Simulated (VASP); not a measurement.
# Al (P6_3/mmc) in VASP: molecular dynamics with PBE+D3(BJ)

Aim: the molecular dynamics of Al with PBE+D3(BJ).

Program: VASP 6.6.1. These are calculated values, not measurements. Logs are shortened: lines on timing, memory, paths and dates and some standing lists are left out, and cuts for length are marked.

## 1. The cell of the first run

Symmetry: P6_3/mmc, No. 194, hexagonal system. The conventional cell has a = 2.812 Å, b = 2.812 Å, c = 4.867 Å, α = 90.00°, β = 90.00°, γ = 120.00°. Al (site symmetry -6m2) has 12 Al at 2.81 to 2.93 Å within 3.7 Å.

This isn't the form of Al at room conditions, which is fcc.

## 2. Molecular dynamics, PBE+D3(BJ)

INCAR

```
PREC = Accurate
ENCUT = 520
EDIFF = 1E-5
ISMEAR = -1
SIGMA = 0.05
LREAL = Auto
LASPH = True
NELM = 100
ALGO = Fast
ISIF = 2
LWAVE = False
LCHARG = False
GGA = PE
IVDW = 12
IBRION = 0
NSW = 40
POTIM = 1.5
TEBEG = 200.0
TEEND = 200.0
ISYM = 0
NELMIN = 4
RANDOM_SEED = 92613 0 0
MDALGO = 2
SMASS = 0
```

KPOINTS

```
Automatic mesh
0
Gamma
  3 3 3
```

POSCAR

```
Al
1.0
    4.2186830273      2.4356577814     -4.8668500000
   -0.0000000001     -4.8713155628     -4.8668500000
   -4.2186830272      2.4356577814     -4.8668500000
Al
18
Direct
    0.9722222222      0.3055555556      0.9722222222
    0.9722222222      0.9722222222      0.3055555556
    0.3055555556      0.3055555556      0.6388888889
    0.6388888889      0.3055555556      0.3055555556
    0.3055555556      0.9722222222      0.9722222222
    0.9722222222      0.6388888889      0.6388888889
    0.3055555556      0.6388888889      0.3055555556
    0.6388888889      0.9722222222      0.6388888889
    0.6388888889      0.6388888889      0.9722222222
    0.0277777778      0.3611111111      0.3611111111
    0.0277777778      0.0277777778      0.6944444444
    0.3611111111      0.3611111111      0.0277777778
    0.6944444444      0.3611111111      0.6944444444
    0.3611111111      0.0277777778      0.3611111111
    0.0277777778      0.6944444444      0.0277777778
    0.3611111111      0.6944444444      0.6944444444
    0.6944444444      0.0277777778      0.0277777778
    0.6944444444      0.6944444444      0.3611111111
```

Potentials or basis: VASP PAW PBE potentials, release 64 (Al).

Run with:

```bash
$ cat potpaw_PBE.64/Al/POTCAR > POTCAR
$ mpirun -np 1 vasp_std > vasp.out
```

OUTCAR:

```text
PREC = Accurate
   ENCUT = 520
   EDIFF = 1E-5
   ISMEAR = -1
   LREAL = Auto
   LASPH = True
   NELM = 100
   ISIF = 2
   GGA = PE
   IVDW = 12
   IBRION = 0
   NSW = 40
   POTIM = 1.5
   TEBEG = 200.0
   ISYM = 0
   NELMIN = 4
 IVDW          = 12

 ion  position               nearest neighbor table
   1  0.972  0.306  0.972-   6 2.81   9 2.81   3 2.81   4 2.81   2 2.81   5 2.81  15 2.93  10 2.93
                            12 2.93  17 2.93  11 2.93  13 2.93
   2  0.972  0.972  0.306-   6 2.81   8 2.81   4 2.81   7 2.81   1 2.81   5 2.81  11 2.93  10 2.93
                            14 2.93  17 2.93  15 2.93  18 2.93
   3  0.306  0.306  0.639-   7 2.81   4 2.81   5 2.81   1 2.81   6 2.81   8 2.81  16 2.93  13 2.93
                            12 2.93  11 2.93  10 2.93  14 2.93
   4  0.639  0.306  0.306-   3 2.81   7 2.81   8 2.81   9 2.81   1 2.81   2 2.81  13 2.93  18 2.93
                            10 2.93  14 2.93  12 2.93  17 2.93
   5  0.306  0.972  0.972-   8 2.81   9 2.81   3 2.81   7 2.81   2 2.81   1 2.81  17 2.93  14 2.93
                            12 2.93  15 2.93  11 2.93  16 2.93
   6  0.972  0.639  0.639-   1 2.81   2 2.81   9 2.81   8 2.81   7 2.81   3 2.81  16 2.93  15 2.93
                            11 2.93  10 2.93  13 2.93  18 2.93
   7  0.306  0.639  0.306-   3 2.81   4 2.81   5 2.81   6 2.81   9 2.81   2 2.81  16 2.93  18 2.93
                            14 2.93  10 2.93  15 2.93  12 2.93
   8  0.639  0.972  0.639-   9 2.81   5 2.81   2 2.81   6 2.81   4 2.81   3 2.81  13 2.93  17 2.93
                            11 2.93  14 2.93  16 2.93  18 2.93
   9  0.639  0.639  0.972-   8 2.81   6 2.81   1 2.81   5 2.81   4 2.81   7 2.81  18 2.93  17 2.93
[... 5 lines left out ...]
  12  0.361  0.361  0.028-  14 2.81  10 2.81  15 2.81  17 2.81  16 2.81  13 2.81   3 2.93   5 2.93
                             1 2.93   9 2.93   4 2.93   7 2.93
  13  0.694  0.361  0.694-  18 2.81  16 2.81  17 2.81  12 2.81  10 2.81  11 2.81   4 2.93   3 2.93
                             8 2.93   6 2.93   1 2.93   9 2.93
  14  0.361  0.028  0.361-  12 2.81  11 2.81  17 2.81  10 2.81  16 2.81  18 2.81   7 2.93   5 2.93
                             2 2.93   8 2.93   4 2.93   3 2.93
  15  0.028  0.694  0.028-  10 2.81  12 2.81  16 2.81  18 2.81  11 2.81  17 2.81   1 2.93   6 2.93
                             9 2.93   5 2.93   2 2.93   7 2.93
  16  0.361  0.694  0.694-  18 2.81  13 2.81  14 2.81  12 2.81  15 2.81  11 2.81   7 2.93   3 2.93
                             6 2.93   8 2.93   9 2.93   5 2.93
  17  0.694  0.028  0.028-  14 2.81  12 2.81  18 2.81  13 2.81  11 2.81  15 2.81   5 2.93   8 2.93
                             9 2.93   1 2.93   2 2.93   4 2.93
  18  0.694  0.694  0.361-  13 2.81  16 2.81  17 2.81  15 2.81  14 2.81  10 2.81   4 2.93   7 2.93
                             9 2.93   2 2.93   6 2.93   8 2.93

IMPORTANT INFORMATION: All symmetrisations will be switched off!
NOSYMM: (Re-)initialisation of all symmetry stuff for point group C_1.

----------------------------------------------------------------------------------------

                                     Primitive cell

  volume of cell :     300.0491

  direct lattice vectors                    reciprocal lattice vectors
     4.218683027  2.435657781 -4.866850000     0.118520400  0.068427785 -0.068490571
[... 119 lines left out ...]
   NUPDOWN=      -1.0000    fix difference up-down
   EMIN   =  10.00;   EMAX   =-10.00  energy-range for DOS
   EFERMI =   0.00;   METHOD = LEGACY
   ISMEAR =    -1;   SIGMA  =   0.05  broadening in eV -4-tet -1-fermi 0-gaus
   EFERMI_NEDOS =   21; number of points for ismear=-14 and -15
   IALGO  =     68    algorithm
   IMIX   =      4    mixing-type and parameters
     AMIX     =   0.40;   BMIX     =  1.00
     AMIX_MAG =   1.60;   BMIX_MAG =  1.00
  volume/ion in A,a.u.               =      16.67       112.49
  Fermi-wavevector in a.u.,A,eV,Ry     =   0.924291  1.746656 11.623640  0.854313
  Thomas-Fermi vector in A             =   2.050021
   LORBIT       =      0    0 simple, 1 ext, 2 COOP (PROOUT), +10 PAW based schemes
   GGA     = PE    functional components
   LHFCALC =     F    Hartree Fock is set to
   AEXX    =    0.0000 exact exchange contribution
   IVDW    =    12    specifies the selected vdW correction
   LEPSILON=     F    determine dielectric tensor
   LRPA    =     F    only Hartree local field effects (RPA)
 molecular dynamics for ions
 non-spin polarized calculation
 RMM-DIIS sequential band-by-band and
  energy-cutoff  :      520.00
  volume of cell :      300.05
 maximum number of plane-waves:      8148
 NGX is ok and might be reduce to    54

--------------------------------------- Ionic step        1  -------------------------------------------

 number of electron      53.9999999 magnetization

 Free energy of the ion-electron system (eV)
  ---------------------------------------------------
  ext. energy  EPLUGINS =         0.00000000
  ---------------------------------------------------
  free energy    TOTEN  =       -66.76010515 eV

  energy without entropy =      -66.64148917  energy(sigma->0) =      -66.70079716

------------------------ aborting loop because EDIFF is reached ----------------------------------------

 Edisp (eV)   -5.99100

 E8    (eV) :    -2.6789
[... 179 lines left out ...]
  ENERGY OF THE ELECTRON-ION-THERMOSTAT SYSTEM (eV)
  ---------------------------------------------------
% ion-electron   TOTEN  =       -72.744717  see above
  kinetic energy EKIN   =         0.433126
  kin. lattice  EKIN_LAT=         0.000000  (temperature  197.11 K)
  nose potential ES     =        -0.000040
  nose kinetic   EPS    =         0.000000
  ---------------------------------------------------
  total energy   ETOTAL =       -72.311630 eV

[... ionic steps 4 to 37 ...]

--------------------------------------- Ionic step       38  -------------------------------------------

 number of electron      54.0000000 magnetization

------------------------ aborting loop because EDIFF is reached ----------------------------------------
[... 127 lines left out ...]
--------------------------------------- Ionic step       40  -------------------------------------------

 number of electron      54.0000000 magnetization

 Free energy of the ion-electron system (eV)
  ---------------------------------------------------
  ext. energy  EPLUGINS =         0.00000000
  ---------------------------------------------------
  free energy    TOTEN  =       -65.95352052 eV

  energy without entropy =      -65.85723619  energy(sigma->0) =      -65.90537835

 E-fermi :   7.9245     XC(G=0): -10.1496

 val. band max:        7.9151973736   @ k =   0.0000  -0.0000   0.3333
 cond. band min:       7.9331178308   @ k =  -0.0000   0.3333  -0.0000
 fundamental gap:      0.0179204572
 Fermi energy:         7.9244574702

 k-point     1 :       0.0000    0.0000    0.0000
  band No.  band energies     occupation
      1      -3.1976      2.00000
      2       0.0621      2.00000
      3       0.0871      2.00000
      4       0.2221      2.00000
      5       0.2703      2.00000
      6       0.2974      2.00000
[... 604 lines left out ...]
  ENERGY OF THE ELECTRON-ION-THERMOSTAT SYSTEM (eV)
  ---------------------------------------------------
% ion-electron   TOTEN  =       -71.948670  see above
  kinetic energy EKIN   =         0.716926
  kin. lattice  EKIN_LAT=         0.000000  (temperature  326.26 K)
  nose potential ES     =        -1.146827
  nose kinetic   EPS    =         0.067774
  ---------------------------------------------------
  total energy   ETOTAL =       -72.310798 eV
```

OSZICAR:

```text
N       E                     dE             d eps       ncg     rms          rms(c)
DAV:   1     0.772143046513E+02    0.77214E+02   -0.19379E+04  1036   0.118E+03
[... 239 lines left out ...]
     39 T=   371. E= -.72311436E+02 F= -.71987222E+02 E0= -.71939042E+02  EK= 0.81480E+00 SP= -.12E+01 SK= 0.42E-01
       N       E                     dE             d eps       ncg     rms          rms(c)
DAV:   1    -0.659535166525E+02    0.38769E-01   -0.33635E-03  1040   0.389E-01    0.300E-03
RMM:   2    -0.659535202171E+02   -0.35646E-05   -0.37251E-05   692   0.203E-02    0.148E-03
RMM:   3    -0.659535204952E+02   -0.27812E-06   -0.39868E-06   530   0.760E-03    0.133E-03
RMM:   4    -0.659535205199E+02   -0.24668E-07   -0.80163E-07   287   0.373E-03
     40 T=   326. E= -.72310798E+02 F= -.71948670E+02 E0= -.71900528E+02  EK= 0.71693E+00 SP= -.11E+01 SK= 0.68E-01
```

CONTCAR:

```text
Al
   1.00000000000000
     4.2186830273000000    2.4356577814000002   -4.8668500000000003
    -0.0000000001000000   -4.8713155628000004   -4.8668500000000003
    -4.2186830272000000    2.4356577814000002   -4.8668500000000003
  Al
    18
Direct
     0.9656539707348918    0.3076702454476428    0.9715331412028828
     0.9562528824643642    0.9283639309615371    0.3436545314079943
     0.3196998956972447    0.3073631690679117    0.6152976403099274
     0.6649504261882166    0.3312325667398942    0.2835922066063888
     0.2659928902933843    0.9815418099393491    0.9745495933909742
     0.9751143463312002    0.6202549787778688    0.6585207285338394
[... 10 lines left out ...]
     0.6974651181344349    0.0363271762029379    0.0448519980640133
     0.6834264683407514    0.6864132746069923    0.3833412096505992

 -0.25214160E-02 -0.17373108E-02  0.11939651E-03
 -0.70278256E-02  0.44563368E-02  0.45658179E-03
  0.64431879E-02 -0.16986504E-02  0.12556848E-02
  0.18092165E-02  0.20490889E-03  0.23333568E-03
 -0.24471722E-02 -0.92065983E-03  0.14411495E-02
  0.27321510E-03 -0.83025577E-04  0.31049345E-03
[... 10 lines left out ...]
 -0.19568227E-02 -0.11766896E-02 -0.52521796E-02
 -0.15398318E-02  0.13445633E-02 -0.31564530E-02

           1
   1.50000000000000
 -0.12579175E+01  0.50016624E-01  0.43617682E-01 -0.13047346E+01
  0.96501513E+00  0.30801462E+00  0.97179081E+00
  0.95541397E+00  0.92740221E+00  0.34531444E+00
  0.32054201E+00  0.30758287E+00  0.61384881E+00
  0.66526913E+00  0.33116653E+00  0.28326762E+00
  0.26531527E+00  0.98158275E+00  0.97474210E+00
  0.97512250E+00  0.62024012E+00  0.65843174E+00
[... 46 lines left out ...]
  0.00000000E+00  0.00000000E+00  0.00000000E+00
  0.00000000E+00  0.00000000E+00  0.00000000E+00
```

It took 31 min on 1 thread of Intel Xeon Platinum 8488C (Sapphire Rapids), shared host; peak memory 0.61 GiB.

What came out:

- Dispersion energy per atom: -0.333 eV

Step by step:
| step | potential energy change (eV) | largest force (eV/Å) | pressure (GPa) | volume (Å³) | temperature (K) |
| --- | --- | --- | --- | --- | --- |
| 1 | 0.0000 | 0.0069 | -2.86 | 300.05 | 200 |
| 2 | 0.0016 | 0.0721 | -2.87 | 300.05 | 199 |
| 3 | 0.0064 | 0.1369 | -2.88 | 300.05 | 197 |
| 4 | 0.0143 | 0.2060 | -2.87 | 300.05 | 194 |
| 5 | 0.0252 | 0.2723 | -2.85 | 300.05 | 189 |
| 6 | 0.0390 | 0.3389 | -2.83 | 300.05 | 183 |
| 7 | 0.0554 | 0.4025 | -2.80 | 300.05 | 176 |
| 8 | 0.0742 | 0.4650 | -2.77 | 300.05 | 169 |
| 9 | 0.0952 | 0.5249 | -2.74 | 300.05 | 162 |
| 10 | 0.1179 | 0.5824 | -2.71 | 300.05 | 154 |
| 11 | 0.1421 | 0.6374 | -2.67 | 300.05 | 146 |
| 12 | 0.1674 | 0.6898 | -2.62 | 300.05 | 139 |
| 13 | 0.1935 | 0.7402 | -2.58 | 300.05 | 132 |
| 14 | 0.2201 | 0.7886 | -2.53 | 300.05 | 125 |
| 15 | 0.2470 | 0.8340 | -2.49 | 300.05 | 119 |
| 16 | 0.2740 | 0.8748 | -2.44 | 300.05 | 115 |
| 17 | 0.3006 | 0.9119 | -2.40 | 300.05 | 111 |
| 18 | 0.3267 | 0.9461 | -2.35 | 300.05 | 108 |
| 19 | 0.3521 | 0.9759 | -2.30 | 300.05 | 107 |
| 20 | 0.3765 | 1.0054 | -2.26 | 300.05 | 108 |
| 21 | 0.3998 | 1.0290 | -2.22 | 300.05 | 110 |
| 22 | 0.4218 | 1.0460 | -2.18 | 300.05 | 115 |
| 23 | 0.4424 | 1.0596 | -2.13 | 300.05 | 122 |
| 24 | 0.4616 | 1.0684 | -2.10 | 300.05 | 132 |
| 25 | 0.4792 | 1.0720 | -2.06 | 300.05 | 146 |
| 26 | 0.4954 | 1.0689 | -2.02 | 300.05 | 165 |
| 27 | 0.5102 | 1.0590 | -1.99 | 300.05 | 188 |
| 28 | 0.5239 | 1.0430 | -1.95 | 300.05 | 216 |
| 29 | 0.5368 | 1.0188 | -1.92 | 300.05 | 250 |
| 30 | 0.5495 | 0.9908 | -1.88 | 300.05 | 287 |
| 31 | 0.5625 | 0.9513 | -1.84 | 300.05 | 328 |
| 32 | 0.5767 | 0.9030 | -1.80 | 300.05 | 369 |
| 33 | 0.5930 | 0.8508 | -1.76 | 300.05 | 406 |
| 34 | 0.6123 | 0.7934 | -1.70 | 300.05 | 435 |
| 35 | 0.6351 | 0.7336 | -1.65 | 300.05 | 452 |
| 36 | 0.6619 | 0.7611 | -1.58 | 300.05 | 453 |
| 37 | 0.6927 | 0.8508 | -1.51 | 300.05 | 438 |
| 38 | 0.7270 | 0.9463 | -1.43 | 300.05 | 410 |
| 39 | 0.7639 | 1.0380 | -1.35 | 300.05 | 371 |
| 40 | 0.8024 | 1.1295 | -1.27 | 300.05 | 326 |

Caveat: the cell differs from its parent crystal (dynamics (nvt nose hoover) at 200 K, volume x 1.0, from the last frame before).
